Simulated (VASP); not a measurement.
# LiF (Fm-3m) in VASP: notebook, part 2 of 2

VASP 6.6.1.

**3. Single point, PBE (9.17 Å³/atom)**

This run uses another cell than the first one, of 9.17 Å³/atom.

Input file INCAR:

```
SYSTEM = LiF
PREC = Accurate ; ENCUT = 750
EDIFF = 1E-6 ; ISMEAR = 0
SIGMA = 0.02 ; LREAL = .FALSE.
LASPH = .TRUE. ; NELM = 120
ALGO = Normal ; ISIF = 2
LWAVE = .FALSE. ; LCHARG = .FALSE.
GGA = PE ; NBANDS = 12
GGA_COMPAT = .FALSE.
```

Input file KPOINTS:

```
regular mesh
0
G
  10 10 10
  0 0 0
```

Input file POSCAR:

```
LiF
1.0
    0.0000000000      2.0930356375      2.0930356375
    2.0930356375      0.0000000000      2.0930356375
    2.0930356375      2.0930356375      0.0000000000
Li F
1 1
Direct
    0.0000000000      0.0000000000      0.0000000000
    0.5000000000      0.5000000000      0.5000000000
```

Potentials or basis: VASP PAW PBE potentials, release 64 (Li_sv, F).

Run with:

```console
cat potpaw_PBE.64/Li_sv/POTCAR potpaw_PBE.64/F/POTCAR > POTCAR
mpirun -np 1 vasp_std > vasp.out
```

OUTCAR:

```text
SYSTEM = LiF
   PREC = Accurate
   ENCUT = 750
   EDIFF = 1E-6
   ISMEAR = 0
   LREAL = .FALSE.
   LASPH = .TRUE.
   NELM = 120
   ISIF = 2
   GGA = PE

 ion  position               nearest neighbor table
   1  0.000  0.000  0.000-   2 2.09   2 2.09   2 2.09   2 2.09   2 2.09   2 2.09
   2  0.500  0.500  0.500-   1 2.09   1 2.09   1 2.09   1 2.09   1 2.09   1 2.09

  LATTYP: Found a face centered cubic cell.
 ALAT       =     4.1860712750

  Lattice vectors:

 A1 = (   0.0000000000,   2.0930356375,   2.0930356375)
 A2 = (   2.0930356375,   0.0000000000,   2.0930356375)
 A3 = (   2.0930356375,   2.0930356375,   0.0000000000)

Analysis of symmetry for initial positions (statically):
=====================================================================
 Subroutine PRICEL returns:
 Original cell was already a primitive cell.

 Routine SETGRP: Setting up the symmetry group for a
 face centered cubic supercell.

 Subroutine GETGRP returns: Found 48 space group operations
 (whereof 48 operations were pure point group operations)
 out of a pool of 48 trial point group operations.

The static configuration has the point symmetry O_h .

Analysis of symmetry for dynamics (positions and initial velocities):
=====================================================================
 Subroutine PRICEL returns:
 Original cell was already a primitive cell.

 Routine SETGRP: Setting up the symmetry group for a
 face centered cubic supercell.

 Subroutine GETGRP returns: Found 48 space group operations
 (whereof 48 operations were pure point group operations)
 out of a pool of 48 trial point group operations.

The dynamic configuration has the point symmetry O_h .

 Subroutine INISYM returns: Found 48 space group operations
 (whereof 48 operations are pure point group operations),
 and found     1 'primitive' translations

----------------------------------------------------------------------------------------

                                     Primitive cell

  volume of cell :      18.3383

  direct lattice vectors                    reciprocal lattice vectors
     0.000000000  2.093035637  2.093035637    -0.238887476  0.238887476  0.238887476
     2.093035637  0.000000000  2.093035637     0.238887476 -0.238887476  0.238887476
     2.093035637  2.093035637  0.000000000     0.238887476  0.238887476 -0.238887476

  length of vectors
     2.959999385  2.959999385  2.959999385     0.413765245  0.413765245  0.413765245

  position of ions in fractional coordinates (direct lattice)
     0.000000000  0.000000000  0.000000000
     0.500000000  0.500000000  0.500000000

  ion indices of the primitive-cell ions
   primitive index   ion index
                 1           1
                 2           2

----------------------------------------------------------------------------------------

 KPOINTS: regular mesh

Automatic generation of k-mesh.
 Grid dimensions read from file:
 generate k-points for:   10   10   10

 Generating k-lattice:

  Cartesian coordinates                     Fractional coordinates (reciprocal lattice)
    -0.023888748  0.023888748  0.023888748     0.100000000  0.000000000  0.000000000
     0.023888748 -0.023888748  0.023888748     0.000000000  0.100000000  0.000000000
[... 39 lines left out ...]
 [... further k-points ...]
   k-points           NKPTS =     47   k-points in BZ     NKDIM =     47   number of bands    NBANDS=     12
   number of dos      NEDOS =    301   number of ions     NIONS =      2
   total plane-waves  NPLWV =  21952
   dimension x,y,z NGX =    28 NGY =   28 NGZ =   28
   dimension x,y,z NGXF=    56 NGYF=   56 NGZF=   56
   ions per type =               1   1
   NGX,Y,Z   is equivalent  to a cutoff of  15.73, 15.73, 15.73 a.u.
   NGXF,Y,Z  is equivalent  to a cutoff of  31.45, 31.45, 31.45 a.u.
 SYSTEM =  LiF
   PREC   = accura    normal or accurate (medium, high low for compatibility)
   ISTART =      0    job   : 0-new  1-cont  2-samecut
   ICHARG =      2    charge: 1-file 2-atom 10-const
   ISPIN  =      1    spin polarized calculation?
   LNONCOLLINEAR =      F non collinear calculations
   LSORBIT =      F    spin-orbit coupling
   LASPH  =      T    aspherical Exc in radial PAW
   ENCUT  =  750.0 eV  55.12 Ry    7.42 a.u.   6.61  6.61  6.61*2*pi/ulx,y,z
   NELM   =    120;   NELMIN=  2; NELMDL= -5     # of ELM steps
   EDIFF  = 0.1E-05   stopping-criterion for ELM
   LREAL  =      F    real-space projection
   EDIFFG = 0.1E-04   stopping-criterion for IOM
   NSW    =      0    number of steps for IOM
   IBRION =     -1    ionic relax: 0-MD 1-quasi-New 2-CG
   NFREE  =      0    steps in history (QN), initial steepest desc. (CG)
   ISIF   =      2    stress and relaxation
   ISYM   =      2    0-nonsym 1-usesym 2-fastsym
   POTIM  = 0.5000    time-step for ionic-motion
   TEBEG  =    0.0;   TEEND  =   0.0 temperature during run
   PSTRESS=    0.0 pullay stress
   NELECT =      10.0000    total number of electrons
   NUPDOWN=      -1.0000    fix difference up-down
   EMIN   =  10.00;   EMAX   =-10.00  energy-range for DOS
   EFERMI =   0.00;   METHOD = LEGACY
   ISMEAR =     0;   SIGMA  =   0.02  broadening in eV -4-tet -1-fermi 0-gaus
   EFERMI_NEDOS =   21; number of points for ismear=-14 and -15
   IALGO  =     38    algorithm
   IMIX   =      4    mixing-type and parameters
     AMIX     =   0.40;   BMIX     =  1.00
     AMIX_MAG =   1.60;   BMIX_MAG =  1.00
  volume/ion in A,a.u.               =       9.17        61.88
  Fermi-wavevector in a.u.,A,eV,Ry     =   1.337483  2.527476 24.338922  1.788860
  Thomas-Fermi vector in A             =   2.466028
   LORBIT       =      0    0 simple, 1 ext, 2 COOP (PROOUT), +10 PAW based schemes
   GGA     = PE    functional components
   LHFCALC =     F    Hartree Fock is set to
   AEXX    =    0.0000 exact exchange contribution
   IVDW    =     0    specifies the selected vdW correction
   LEPSILON=     F    determine dielectric tensor
   LRPA    =     F    only Hartree local field effects (RPA)
 non-spin polarized calculation
 Gauss-broadening in eV      SIGMA  =   0.02
  energy-cutoff  :      750.00
  volume of cell :       18.34
 maximum number of plane-waves:       881
   NGX = 13   NGY = 13   NGZ = 13

 number of electron      10.0000000 magnetization

 Free energy of the ion-electron system (eV)
  ---------------------------------------------------
  ext. energy  EPLUGINS =         0.00000000
  ---------------------------------------------------
  free energy    TOTEN  =        -9.61889097 eV

  energy without entropy =       -9.61889097  energy(sigma->0) =       -9.61889097

 E-fermi :  -1.5352     XC(G=0):  -9.4346

 val. band max:       -1.6740774991   @ k =   0.0000   0.0000   0.0000
 cond. band min:       6.4493622489   @ k =   0.0000   0.0000   0.0000
 fundamental gap:      8.1234397481
 Fermi energy:        -1.5351836362

 k-point     1 :       0.0000    0.0000    0.0000
  band No.  band energies     occupation
      1     -42.8728      2.00000
      2     -21.3509      2.00000
      3      -1.6741      2.00000
      4      -1.6741      2.00000
      5      -1.6741      2.00000
      6       6.4494      0.00000
      7      20.8043      0.00000
      8      20.8043      0.00000
      9      20.8043      0.00000
     10      21.5280      0.00000
     11      21.5280      0.00000
     12      21.5280      0.00000
[... 331 lines left out ...]
 k-point    24 :       0.4000    0.3000    0.0000
  band No.  band energies     occupation
      1     -42.8365      2.00000
      2     -20.9357      2.00000
      3      -3.6577      2.00000
      4      -2.4073      2.00000
      5      -2.3128      2.00000
      6      10.3686      0.00000
      7      14.3946      0.00000
      8      15.6573      0.00000
      9      17.2437      0.00000
     10      18.3103      0.00000
     11      29.6939      0.00000
     12      31.2382      0.00000

 [... further k-points ...]

------------------------ aborting loop because EDIFF is reached ----------------------------------------

  FORCE on cell =-STRESS in cart. coord.  units (eV):
  Direction    XX          YY          ZZ          XY          YZ          ZX
  --------------------------------------------------------------------------------------
  -------------------------------------------------------------------------------------
  Total       -0.6188483     -0.6188483     -0.6188483      0.0000000      0.0000000     -0.0000000
  in kB      -54.0673291    -54.0673291    -54.0673291      0.0000000      0.0000000     -0.0000000
  external PRESSURE =     -54.0673291 kB  Pullay stress =       0.0000000 kB

 VOLUME and BASIS-vectors are now :
 -----------------------------------------------------------------------------
  energy-cutoff  :      750.00
  volume of cell :       18.34
      direct lattice vectors                 reciprocal lattice vectors
     0.000000000  2.093035637  2.093035637    -0.238887476  0.238887476  0.238887476
     2.093035637  0.000000000  2.093035637     0.238887476 -0.238887476  0.238887476
     2.093035637  2.093035637  0.000000000     0.238887476  0.238887476 -0.238887476

 POSITION                                       TOTAL-FORCE (eV/Angst)
 -----------------------------------------------------------------------------------
      0.00000      0.00000      0.00000        -0.000000     -0.000000     -0.000000
      2.09304      2.09304      2.09304         0.000000      0.000000      0.000000
 -----------------------------------------------------------------------------------
    total drift:                                0.000000      0.000000      0.000000

  FREE ENERGIE OF THE ION-ELECTRON SYSTEM (eV)
  ---------------------------------------------------
  free  energy   TOTEN  =        -9.6188909730 eV

  energy  without entropy=       -9.6188909730  energy(sigma->0) =       -9.61889097
```

OSZICAR:

```text
N       E                     dE             d eps       ncg     rms          rms(c)
DAV:   1     0.430505023696E+02    0.43051E+02   -0.63802E+03  1136   0.110E+03
DAV:   2    -0.854948650933E+01   -0.51600E+02   -0.50416E+02  1348   0.219E+02
DAV:   3    -0.101111501226E+02   -0.15617E+01   -0.15552E+01  1532   0.334E+01
DAV:   4    -0.101385258323E+02   -0.27376E-01   -0.27371E-01  1352   0.418E+00
DAV:   5    -0.101389066400E+02   -0.38081E-03   -0.38081E-03  1436   0.342E-01    0.457E+00
DAV:   6    -0.960967245143E+01    0.52923E+00   -0.27162E+00  1248   0.989E+00    0.152E+00
DAV:   7    -0.961213007836E+01   -0.24576E-02   -0.17923E-02  1436   0.122E+00    0.902E-01
DAV:   8    -0.961872236154E+01   -0.65923E-02   -0.18662E-02  1452   0.147E+00    0.128E-01
DAV:   9    -0.961875428600E+01   -0.31924E-04   -0.10684E-03  1336   0.301E-01    0.488E-02
DAV:  10    -0.961889182561E+01   -0.13754E-03   -0.20060E-04  1280   0.107E-01    0.143E-02
DAV:  11    -0.961889097295E+01    0.85266E-06   -0.58933E-06  1524   0.245E-02
   1 F= -.96188910E+01 E0= -.96188910E+01  d E =-.562309E-25
```

It took 13 s on 1 thread of Intel Xeon Platinum 8259CL at 2.50GHz (Skylake/Cascade Lake), shared host; peak memory 0.15 GiB.

What came out:

```yaml
Free_energy: -9.6189 eV
Pressure: -5.4 GPa
Band_gap_on_the_k_mesh: 8.12 eV
```

Levels at points of the mesh, in eV from the valence-band top:
```
           k point  band 3  band 4  band 5  band 6  band 7  band 8
(0.00, 0.00, 0.00)    0.00    0.00    0.00    8.12   22.48   22.48
(0.50, 0.00, 0.00)   -2.19   -0.19   -0.19   10.19   15.41   17.98
(0.50, 0.50, 0.00)   -2.54   -0.84   -0.84   13.77   15.92   16.09
```

Caveat: the cell stands under tension.
